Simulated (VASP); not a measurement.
# CsLiAcO3 (R3m) in VASP: notebook

The runs below take CsLiAcO3 through relaxation of shape and atoms at fixed volume, with PBE.

Everything below comes from runs of VASP 6.6.1. Logs are shortened: lines on timing, memory, paths and dates and some standing lists are left out, and cuts for length are marked.

**1. The cell of the first run**

It takes space group R3m (No. 160, trigonal). Conventional cell: a = 6.483 Å, b = 6.483 Å, c = 9.578 Å, α = 90.00°, β = 90.00°, γ = 120.00°. Within 3.1 Å of Ac (site symmetry 3m) lie 6 O at 2.38 to 2.58 Å and 1 Li at 2.71 Å. Cs (site symmetry 3m) has 4 Li at 3.01 to 3.75 Å and 9 O at 3.25 to 3.30 Å and 4 Ac at 3.80 to 3.86 Å within 4.0 Å. Li (site symmetry 3m) has 3 O at 1.93 Å within 2.6 Å. Within 2.6 Å of O (site symmetry m) lie 1 Li at 1.93 Å and 2 Ac at 2.38 to 2.58 Å.

**2. Relaxation of shape and atoms at fixed volume, PBE (19.37 Å³/atom)**

Contents of INCAR:

```
  PREC = Accurate
  ENCUT = 750
  EDIFF = 1E-7
  ISMEAR = 0
  SIGMA = 0.05
  LREAL = False
  LASPH = True
  NELM = 200
  ALGO = Normal
  ISIF = 4
  LWAVE = False
  LCHARG = False
  GGA = PE
  IBRION = 2
  NSW = 60
  EDIFFG = -0.01
  GGA_COMPAT = False
  NELMIN = 4
  LMAXMIX = 6
```

Contents of KPOINTS:

```
Automatic mesh
0
Gamma
  6 6 6
```

Contents of POSCAR:

```
CsLiAcO3
1.0
    3.2416358990      1.8715593588      3.1925031394
   -3.2416358990      1.8715593588      3.1925031394
    0.0000000000     -3.7431187178      3.1925031394
Ac Cs Li O
1 1 1 3
Direct
    0.5372780426      0.5372780426      0.5372780426
    0.9402577851      0.9402577851      0.9402577851
    0.2544060545      0.2544060545      0.2544060545
    0.4950113839      0.0285206901      0.4950113839
    0.4950113839      0.4950113839      0.0285206901
    0.0285206901      0.4950113839      0.4950113839
```

Potentials or basis: VASP PAW PBE potentials, release 64 (Ac, Cs_sv, Li_sv, O).

Command:

```bash
> cat potpaw_PBE.64/Ac/POTCAR potpaw_PBE.64/Cs_sv/POTCAR potpaw_PBE.64/Li_sv/POTCAR potpaw_PBE.64/O/POTCAR > POTCAR
> mpirun -np 1 vasp_std > vasp.out
```

OUTCAR:

```text
PREC = Accurate
   ENCUT = 750
   EDIFF = 1E-7
   ISMEAR = 0
   LREAL = False
   LASPH = True
   NELM = 200
   ISIF = 4
   GGA = PE
   IBRION = 2
   NSW = 60
   EDIFFG = -0.01
   NELMIN = 4

 ion  position               nearest neighbor table
   1  0.537  0.537  0.537-   4 2.38   6 2.38   5 2.38   4 2.58   6 2.58   5 2.58   3 2.71
   2  0.940  0.940  0.940-
   3  0.254  0.254  0.254-   5 1.93   4 1.93   6 1.93   1 2.71
   4  0.495  0.029  0.495-   3 1.93   1 2.38   1 2.58
   5  0.495  0.495  0.029-   3 1.93   1 2.38   1 2.58
   6  0.029  0.495  0.495-   3 1.93   1 2.38   1 2.58

  LATTYP: Found a trigonal (rhomboedric) cell.
 ALAT       =     4.9196558854
 COS(alpha) =     0.1316615948

  Lattice vectors:

 A1 = (   3.2416358990,   1.8715593588,   3.1925031394)
 A2 = (  -3.2416358990,   1.8715593588,   3.1925031394)
 A3 = (   0.0000000000,  -3.7431187178,   3.1925031394)

Analysis of symmetry for initial positions (statically):
=====================================================================
 Subroutine PRICEL returns:
 Original cell was already a primitive cell.

 Routine SETGRP: Setting up the symmetry group for a
 trigonal (rhombohedral) supercell.

 Subroutine GETGRP returns: Found  6 space group operations
 (whereof  6 operations were pure point group operations)
 out of a pool of 12 trial point group operations.

The static configuration has the point symmetry C_3v.

Analysis of symmetry for dynamics (positions and initial velocities):
=====================================================================
 Subroutine PRICEL returns:
 Original cell was already a primitive cell.

 Routine SETGRP: Setting up the symmetry group for a
 trigonal (rhombohedral) supercell.

 Subroutine GETGRP returns: Found  6 space group operations
 (whereof  6 operations were pure point group operations)
 out of a pool of 12 trial point group operations.

The dynamic configuration has the point symmetry C_3v.

 Subroutine INISYM returns: Found  6 space group operations
 (whereof  6 operations are pure point group operations),
 and found     1 'primitive' translations

----------------------------------------------------------------------------------------

                                     Primitive cell

  volume of cell :     116.2119

  direct lattice vectors                    reciprocal lattice vectors
[... 97 lines left out ...]
   EDIFFG = -.1E-01   stopping-criterion for IOM
   NSW    =     60    number of steps for IOM
   IBRION =      2    ionic relax: 0-MD 1-quasi-New 2-CG
   NFREE  =      1    steps in history (QN), initial steepest desc. (CG)
   ISIF   =      4    stress and relaxation
   ISYM   =      2    0-nonsym 1-usesym 2-fastsym
   POTIM  = 0.5000    time-step for ionic-motion
   TEBEG  =    0.0;   TEEND  =   0.0 temperature during run
   PSTRESS=    0.0 pullay stress
   NELECT =      41.0000    total number of electrons
   NUPDOWN=      -1.0000    fix difference up-down
   EMIN   =  10.00;   EMAX   =-10.00  energy-range for DOS
   EFERMI =   0.00;   METHOD = LEGACY
   ISMEAR =     0;   SIGMA  =   0.05  broadening in eV -4-tet -1-fermi 0-gaus
   EFERMI_NEDOS =   21; number of points for ismear=-14 and -15
   IALGO  =     38    algorithm
   IMIX   =      4    mixing-type and parameters
     AMIX     =   0.40;   BMIX     =  1.00
     AMIX_MAG =   1.60;   BMIX_MAG =  1.00
  volume/ion in A,a.u.               =      19.37       130.71
  Fermi-wavevector in a.u.,A,eV,Ry     =   1.156785  2.186007 18.206656  1.338151
  Thomas-Fermi vector in A             =   2.293402
   LORBIT       =      0    0 simple, 1 ext, 2 COOP (PROOUT), +10 PAW based schemes
   GGA     = PE    functional components
   LHFCALC =     F    Hartree Fock is set to
   AEXX    =    0.0000 exact exchange contribution
   IVDW    =     0    specifies the selected vdW correction
   LEPSILON=     F    determine dielectric tensor
   LRPA    =     F    only Hartree local field effects (RPA)
 conjugate gradient relaxation of ions
 non-spin polarized calculation
 Gauss-broadening in eV      SIGMA  =   0.05
  energy-cutoff  :      750.00
  volume of cell :      116.21
 maximum number of plane-waves:      5468
 NGX is ok and might be reduce to    48
   NGX = 21   NGY = 21   NGZ = 21

--------------------------------------- Ionic step        1  -------------------------------------------

 number of electron      40.9999993 magnetization

 Free energy of the ion-electron system (eV)
  ---------------------------------------------------
  ext. energy  EPLUGINS =         0.00000000
  ---------------------------------------------------
  free energy    TOTEN  =       -33.48873606 eV

  energy without entropy =      -33.48686524  energy(sigma->0) =      -33.48780065

------------------------ aborting loop because EDIFF is reached ----------------------------------------

  FORCE on cell =-STRESS in cart. coord.  units (eV):
  Direction    XX          YY          ZZ          XY          YZ          ZX
  --------------------------------------------------------------------------------------
  -------------------------------------------------------------------------------------
  Total       -0.0209052     -0.0209052      0.0121166      0.0000000     -0.0000000     -0.0000000
  in kB       -0.2882143     -0.2882143      0.1670477      0.0000000     -0.0000000     -0.0000000
  external PRESSURE =      -0.1364603 kB  Pullay stress =       0.0000000 kB
[... 67 lines left out ...]
--------------------------------------- Ionic step        3  -------------------------------------------

 number of electron      40.9999994 magnetization

 Free energy of the ion-electron system (eV)
  ---------------------------------------------------
  ext. energy  EPLUGINS =         0.00000000
  ---------------------------------------------------
  free energy    TOTEN  =       -33.48879744 eV

  energy without entropy =      -33.48688474  energy(sigma->0) =      -33.48784109

 E-fermi :   1.9174     XC(G=0):  -9.2583

 val. band max:        1.8913281471   @ k =   0.5000   0.5000   0.3333
 cond. band min:       1.9366675752   @ k =   0.1667   0.0000  -0.0000
 fundamental gap:      0.0453394281
 Fermi energy:         1.9174223790

 k-point     1 :       0.0000    0.0000    0.0000
  band No.  band energies     occupation
      1     -41.6689      2.00000
      2     -29.9333      2.00000
      3     -18.2743      2.00000
      4     -13.5982      2.00000
      5     -13.5982      2.00000
      6     -13.4729      2.00000
[... 637 lines left out ...]
     23       7.8760      0.00000
     24       8.3667      0.00000

 [... further k-points ...]
[... 5 lines left out ...]
  --------------------------------------------------------------------------------------
  -------------------------------------------------------------------------------------
  Total       -0.0074286     -0.0074286     -0.0459158      0.0000000      0.0000000      0.0000000
  in kB       -0.1024158     -0.1024158     -0.6330273      0.0000000      0.0000000      0.0000000
  external PRESSURE =      -0.2792863 kB  Pullay stress =       0.0000000 kB
[... 21 lines left out ...]
  FREE ENERGIE OF THE ION-ELECTRON SYSTEM (eV)
  ---------------------------------------------------
  free  energy   TOTEN  =       -33.4887974380 eV

  energy  without entropy=      -33.4868847390  energy(sigma->0) =      -33.48784109

 reached required accuracy - stopping structural energy minimisation
```

Run time: 10 min. Hardware: 1 thread of Intel Xeon 8259CL, shared host; peak memory 0.48 GiB.

What came out:

```yaml
Free_energy: -33.4888 eV
Energy_gained_by_relaxing: 0.0 meV/atom
Ionic_steps: 3
Pressure_after_relaxing: 0.0 GPa
Largest_force_after_relaxing: 0.007 eV/Å
Band_gap_on_the_k_mesh: zero (an odd number of electrons rules out a gap without spin polarisation)
```

Forces in eV/Å, atoms in the order of the input:
```
Ac   0.000  0.000 -0.003
Cs   0.000  0.000  0.007
Li   0.000  0.000 -0.002
O    0.000  0.000 -0.001
O    0.000  0.000 -0.001
O    0.000  0.000 -0.001
```

Final structure:
```
Ac Cs Li O
1.0
     3.24092    1.87114    3.19392
    -3.24092    1.87114    3.19392
     0.00000   -3.74229    3.19392
Ac Cs Li O
1 1 1 3
Direct
  0.53726 0.53726 0.53726
  0.94043 0.94043 0.94043
  0.25413 0.25413 0.25413
  0.49496 0.02873 0.49496
  0.49496 0.49496 0.02873
  0.02873 0.49496 0.49496
```

Caveat: spin-orbit coupling is left out, which moves the levels of the heavy elements; an odd number of electrons without spin polarisation forces a metal; a magnetic or distorted state may lie lower.

**3. Relaxation of shape and atoms at fixed volume, PBE (19.43 Å³/atom)**

This run uses another cell than the first one, of 19.43 Å³/atom.

Contents of INCAR:

```
ALGO = Normal
EDIFF = 1E-7
EDIFFG = -0.01
ENCUT = 750
GGA = PE
GGA_COMPAT = F
IBRION = 2
ISIF = 4
ISMEAR = 0
LASPH = T
LCHARG = F
LMAXMIX = 6
LREAL = F
LWAVE = F
NELM = 200
NELMIN = 4
NSW = 60
PREC = Accurate
SIGMA = 0.05
```

Contents of KPOINTS:

```
k-points
0
Gamma
  6 6 6
```

Contents of POSCAR:

```
CsLiAcO3
1.0
    3.2448217113      1.8733986884      3.1969412940
   -3.2448217113      1.8733986884      3.1969412940
    0.0000000000     -3.7467973770      3.1969412940
Ac Cs Li O
1 1 1 3
Direct
    0.5370994949      0.5370994949      0.5370994949
    0.9405592797      0.9405592797      0.9405592797
    0.2542185131      0.2542185131      0.2542185131
    0.4950169311      0.0285741902      0.4950169311
    0.4950169311      0.4950169311      0.0285741902
    0.0285741902      0.4950169311      0.4950169311
```

Potentials or basis: VASP PAW PBE potentials, release 64 (Ac, Cs_sv, Li_sv, O).

Command:

```bash
> cat potpaw_PBE.64/Ac/POTCAR potpaw_PBE.64/Cs_sv/POTCAR potpaw_PBE.64/Li_sv/POTCAR potpaw_PBE.64/O/POTCAR > POTCAR
> mpirun -np 1 vasp_std > vasp.out
```

It took 11 min on 1 thread of Intel Xeon 8259CL, shared host; peak memory 0.48 GiB.

It converged, with:

```
Free energy                  : -33.4889 eV
Energy gained by relaxing    : 0.0 meV/atom
Ionic steps                  : 3
Pressure after relaxing      : -0.2 GPa
Largest force after relaxing : 0.006 eV/Å
Band gap on the k mesh       : zero (an odd number of electrons rules out a gap without spin polarisation)
```

Forces on the atoms (eV/Å):
```
Ac   0.000  0.000 -0.005
Cs   0.000  0.000  0.003
Li   0.000  0.000  0.006
O   -0.004  0.002 -0.001
O    0.000 -0.005 -0.001
O    0.004  0.002 -0.001
```

Final structure:
```
Ac Cs Li O
1.0
     3.24478    1.87338    3.19702
    -3.24478    1.87338    3.19702
     0.00000   -3.74675    3.19702
Ac Cs Li O
1 1 1 3
Cartesian
  0.0000 0.0000 5.1544
  0.0000 0.0000 9.0210
  0.0000 0.0000 2.4385
  1.5127 -0.8733 3.2554
  0.0000 1.7467 3.2554
  -1.5127 -0.8733 3.2554
```

Levels at points of the mesh, in eV from the Fermi level:
```
           k point  band 19  band 20  band 21  band 22  band 23  band 24
(0.00, 0.00, 0.00)    -0.07     0.11     0.11     3.59     4.89     4.89
(0.50, 0.00, 0.00)    -0.57     0.08     0.23     4.66     5.85     5.85
(0.50, 0.50, 0.00)    -0.33    -0.17     0.21     5.25     5.86     6.38
(0.50, 0.50, 0.50)    -0.27    -0.27     0.05     5.47     6.35     6.35
```

Caveat: spin-orbit coupling is left out, which moves the levels of the heavy elements; an odd number of electrons without spin polarisation forces a metal; a magnetic or distorted state may lie lower.

The gap in the log of VASP goes by the Fermi energy; the results here count the filled bands.